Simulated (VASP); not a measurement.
# FeSnRu2S4 in VASP: settings compared, part 2 of 2

VASP 6.6.1. Earlier steps stand in the parts before.

## 4. Relaxation of cell and atoms, PBE

This run uses another cell than the first one, of 19.63 Å³/atom.

INCAR

```
ALGO = Normal
EDIFF = 1E-7
EDIFFG = -0.01
ENCUT = 600
GGA = PE
GGA_COMPAT = F
IBRION = 2
ISIF = 3
ISMEAR = -1
LASPH = T
LCHARG = F
LREAL = F
LWAVE = F
NELM = 120
NELMIN = 4
NSW = 60
PREC = Accurate
SIGMA = 0.1
```

KPOINTS

```
k-points
0
Gamma
  4 4 4
```

POSCAR

```
FeSnRu2S4
1.0
    0.0000000000      5.4280130000      0.0000000000
    5.4280130000      0.0000000000      0.0000000000
    2.7140070000      2.7140070000     -5.3310850000
Fe Sn Ru S
1 1 2 4
Direct
    0.0000000000      0.0000000000      0.0000000000
    0.5000000000      0.5000000000      0.0000000000
    0.2500000000      0.7500000000      0.5000000000
    0.7500000000      0.2500000000      0.5000000000
    0.3770000000      0.3770000000      0.7360000000
    0.6230000000      0.1130000000      0.2640000000
    0.8870000000      0.8870000000      0.7360000000
    0.1130000000      0.6230000000      0.2640000000
```

Run with:

```console
$ cat potpaw_PBE.64/Fe/POTCAR potpaw_PBE.64/Sn_d/POTCAR potpaw_PBE.64/Ru_pv/POTCAR potpaw_PBE.64/S/POTCAR > POTCAR
$ mpirun -np 1 vasp_std > vasp.out
```

Wall time 80 min (1 thread of Intel Xeon Platinum 8259CL at 2.50GHz (Skylake/Cascade Lake), shared host); peak memory 0.45 GiB.

It converged, with:

```yaml
Free_energy: -47.9431 eV
Relaxed_volume: 19.16 Å³/atom
Relaxed_cell: a = 5.692 Å, b = 5.692 Å, c = 6.212 Å, α = 62.73°, β = 62.73°, γ = 90.00°
Space_group_after_relaxing_to_0.1_Å: I-42m (No. 121)
Energy_gained_by_relaxing: 184.3 meV/atom
Ionic_steps: 26
Pressure_after_relaxing: 0.0 GPa
Largest_force_after_relaxing: 0.006 eV/Å
Band_gap_on_the_k_mesh: zero (bands 37 and 38 overlap by 0.87 eV)
```

Forces on the atoms (eV/Å):
```
Fe   0.000  0.000  0.000
Sn   0.000  0.000  0.000
Ru   0.000  0.000  0.000
Ru   0.000  0.000  0.000
S    0.004  0.004  0.003
S    0.004 -0.004 -0.003
S   -0.004 -0.004  0.003
S   -0.004  0.004 -0.003
```

Stress tensor (GPa, compression positive):
```
 0.08  0.00  0.00
 0.00  0.08  0.00
 0.00  0.00 -0.02
```

Step by step:
```tsv
step	energy change (eV)	largest force (eV/Å)	pressure (GPa)	volume (Å³)
1	0.0000	2.0620	-1.96	157.07
2	-0.7027	1.3916	0.79	151.68
3	-1.0033	0.3779	6.95	144.46
4	-1.2021	0.7265	0.14	154.44
5	-1.2175	0.5102	1.40	152.26
6	-1.2643	0.1892	-0.19	154.72
7	-1.2679	0.1545	-0.75	155.67
8	-1.2893	0.1658	-0.09	154.74
9	-1.3124	0.3154	1.29	152.86
10	-1.3156	0.3981	1.97	151.94
11	-1.3237	0.4003	1.93	151.99
12	-1.3484	0.4041	1.79	152.12
13	-1.3954	0.4031	1.45	152.31
14	-1.4524	0.3779	0.68	152.39
15	-1.4538	0.3693	0.44	152.34
16	-1.4543	0.3714	0.50	152.36
17	-1.4640	0.2653	0.21	152.81
18	-1.4716	0.0851	-0.34	153.70
19	-1.4728	0.0632	-0.05	153.29
20	-1.4729	0.0543	0.13	153.05
21	-1.4734	0.0460	0.09	153.13
22	-1.4741	0.0351	-0.03	153.37
23	-1.4741	0.0367	-0.06	153.42
24	-1.4743	0.0104	0.03	153.31
25	-1.4743	0.0048	0.05	153.28
26	-1.4743	0.0062	0.04	153.28
```

Final structure:
```
Fe Sn Ru S
1.0
     0.00000    5.69165    0.00000
     5.69165    0.00000    0.00000
     2.84583    2.84583   -4.73174
Fe Sn Ru S
1 1 2 4
Direct
  0.00000 0.00000 0.00000
  0.50000 0.50000 0.00000
  0.25000 0.75000 0.50000
  0.75000 0.25000 0.50000
  0.34651 0.34651 0.70890
  0.65349 0.05540 0.29110
  0.94460 0.94460 0.70890
  0.05540 0.65349 0.29110
```

Levels at points of the mesh, in eV from the Fermi level:
```
           k point  band 33  band 34  band 35  band 36  band 37  band 38  band 39  band 40  band 41  band 42
(0.00, 0.00, 0.00)    -1.59    -1.40    -0.87    -0.41    -0.41    -0.15     0.28     0.53     1.96     2.46
(0.50, 0.00, 0.00)    -1.04    -0.80    -0.65    -0.61    -0.12    -0.08     0.40     0.67     0.99     1.36
(0.50, 0.50, 0.00)    -1.25    -0.91    -0.74    -0.18     0.46     0.53     0.74     0.79     1.03     1.18
(0.00, 0.00, 0.50)    -1.57    -1.38    -0.76     0.27     0.27     0.60     0.71     0.92     1.32     1.32
```

Caveat: spin-orbit coupling is left out, which moves the levels of the heavy elements; the run has no spin polarisation.

## 5. Single point, RPBE

This run uses another cell than the first one, of 19.61 Å³/atom.

INCAR

```
PREC     = Accurate       # precision mode
ENCUT    = 600            # plane-wave cutoff, eV
EDIFF    = 1E-6           # SCF threshold, eV
ISMEAR   = -1             # smearing method
SIGMA    = 0.1            # smearing width, eV
LREAL    = False          # projectors in reciprocal space
LASPH    = True           # aspherical terms in the spheres
NELM     = 120            # most SCF steps
ALGO     = Normal         # electronic algorithm
ISIF     = 2              # what is computed and relaxed
LWAVE    = False          # write WAVECAR
LCHARG   = True           # write CHGCAR
GGA      = RP             # functional
LELF     = True           # ELF
LVHAR    = True         
ISYM     = 0            
NBANDS   = 47             # bands
GGA_COMPAT= False
```

KPOINTS

```
Automatic mesh
0
Gamma
  4 4 4
  0.5 0.5 0.5
```

POSCAR

```
FeSnRu2S4
1.0
   -0.0002628913      5.7569975636      0.0000002700
    5.7569975636     -0.0002628913      0.0000002700
    2.8783675581      2.8783675581     -4.7342123918
Fe Sn Ru S
1 1 2 4
Direct
   -0.0002937362     -0.0002937362      0.0005874724
    0.5007226696      0.5007226696     -0.0014453391
    0.2498002309      0.7498002309      0.5003995381
    0.7498002309      0.2498002309      0.5003995381
    0.3467137383      0.3467137383      0.7067186775
    0.6525811269      0.0541081555      0.2933107177
    0.9465675842      0.9465675842      0.7067186775
    0.0541081555      0.6525811269      0.2933107177
```

Run with:

```console
$ cat potpaw_PBE.64/Fe/POTCAR potpaw_PBE.64/Sn_d/POTCAR potpaw_PBE.64/Ru_pv/POTCAR potpaw_PBE.64/S/POTCAR > POTCAR
$ mpirun -np 1 vasp_std > vasp.out
```

Wall time 14 min (1 thread of Intel Xeon Platinum 8259CL at 2.50GHz (Skylake/Cascade Lake), shared host); peak memory 0.5 GiB.

The run converged. Its results:

```
Free energy            : -44.4394 eV
Pressure               : -0.1 GPa
Largest force          : 0.049 eV/Å
Band gap on the k mesh : zero (bands 37 and 38 overlap by 0.51 eV)
```

Forces on the atoms (eV/Å):
```
Fe   0.000  0.000  0.001
Sn   0.000  0.000 -0.003
Ru   0.000  0.000  0.002
Ru   0.000  0.000  0.002
S    0.021  0.021  0.034
S    0.025 -0.025 -0.034
S   -0.021 -0.021  0.034
S   -0.025  0.025 -0.034
```

Stress tensor (GPa, compression positive):
```
-0.11  0.00  0.00
 0.00 -0.11  0.00
 0.00  0.00  0.00
```

Levels at points of the mesh, in eV from the Fermi level:
| k point | band 33 | band 34 | band 35 | band 36 | band 37 | band 38 | band 39 | band 40 | band 41 | band 42 |
| --- | --- | --- | --- | --- | --- | --- | --- | --- | --- | --- |
| (0.12, 0.12, 0.12) | -1.17 | -1.14 | -0.99 | -0.52 | -0.39 | -0.23 | 0.22 | 0.80 | 1.78 | 1.85 |

Caveat: the PAW data sets were made with another functional, which shifts forces and pressure a little; spin-orbit coupling is left out, which moves the levels of the heavy elements; the run has no spin polarisation.

## 6. Overview

| task | level | cell | k mesh | gap on the mesh (eV) | pressure (GPa) | largest force (eV/Å) |
| --- | --- | --- | --- | --- | --- | --- |
| single point | PBE | a = 5.699, b = 5.699, c = 6.204 Å, angles 62.7, 62.7, 90.0°, 8 atoms, atomic positions A | 4 × 4 × 4 | none | 0.0 | 0.06 |
| relaxation of cell and atoms | PBE | relaxed from a = 5.428, b = 5.428, c = 6.569 Å, angles 65.6, 65.6, 90.0°, 8 atoms, atomic positions B | 4 × 4 × 4 | none | 0.0 | 0.01 |
| single point | RPBE | a = 5.757, b = 5.757, c = 6.244 Å, angles 62.5, 62.5, 90.0°, 8 atoms, atomic positions C | 4 × 4 × 4, shifted | none | -0.1 | 0.05 |

Alike in all rows: potentials or basis VASP PAW PBE potentials, release 64 (Fe, Sn_d, Ru_pv, S); no spin polarisation; cutoff (eV) 600; smearing fermi-dirac 0.1 eV.

Caveats: spin-orbit coupling is left out, which moves the levels of the heavy elements; the run has no spin polarisation; the PAW data sets were made with another functional, which shifts forces and pressure a little (at least some runs).

Total energies depend on the potentials used, so only differences within one code and one set of settings carry meaning.
